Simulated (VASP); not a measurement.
Input of a VASP 6.6.1 run:

File INCAR:

```
PREC = Accurate
ENCUT = 520
EDIFF = 1E-6
ISMEAR = 0
SIGMA = 0.02
LREAL = F
LASPH = T
NELM = 80
ALGO = Normal
ISIF = 2
LWAVE = F
LCHARG = F
GGA = PE
NBANDS = 24
```

Contents of KPOINTS:

```
regular mesh
0
Gamma
  6 6 6
```

Contents of POSCAR:

```
Sb
1.0
    5.5350061906      3.1956373141      1.9362457054
   -5.5350061906      3.1956373141      1.9362457054
    0.0000000000     -6.3912746282      1.9362457055
Sb
6
Direct
    0.4364202672      0.2637061646      0.9894655443
    0.9894655443      0.4364202672      0.2637061646
    0.2637061646      0.9894655443      0.4364202672
    0.5635797328      0.7362938354      0.0105344557
    0.0105344557      0.5635797328      0.7362938354
    0.7362938354      0.0105344557      0.5635797328
```

Potentials or basis: VASP PAW PBE potentials, release 64 (Sb).

Launch:

```console
$ cat potpaw_PBE.64/Sb/POTCAR > POTCAR
$ mpirun -np 1 vasp_std > vasp.out
```

Q: What does it give for the pressure?

A: 0.6 GPa.

Q: Predict the largest force.

A: 0.047 eV/Å.

Forces in eV/Å, atoms in the order of the input:
```
Sb  -0.001 -0.046 -0.011
Sb   0.041  0.022 -0.011
Sb  -0.039  0.024 -0.011
Sb   0.001  0.046  0.011
Sb  -0.041 -0.022  0.011
Sb   0.039 -0.024  0.011
```

Time and hardware: a run of the PBE single point behind this (6 atoms in its input) took 2.2 min on one MPI rank of Intel Xeon Platinum 8488C (Sapphire Rapids). The host was shared with other jobs, which can slow a run.
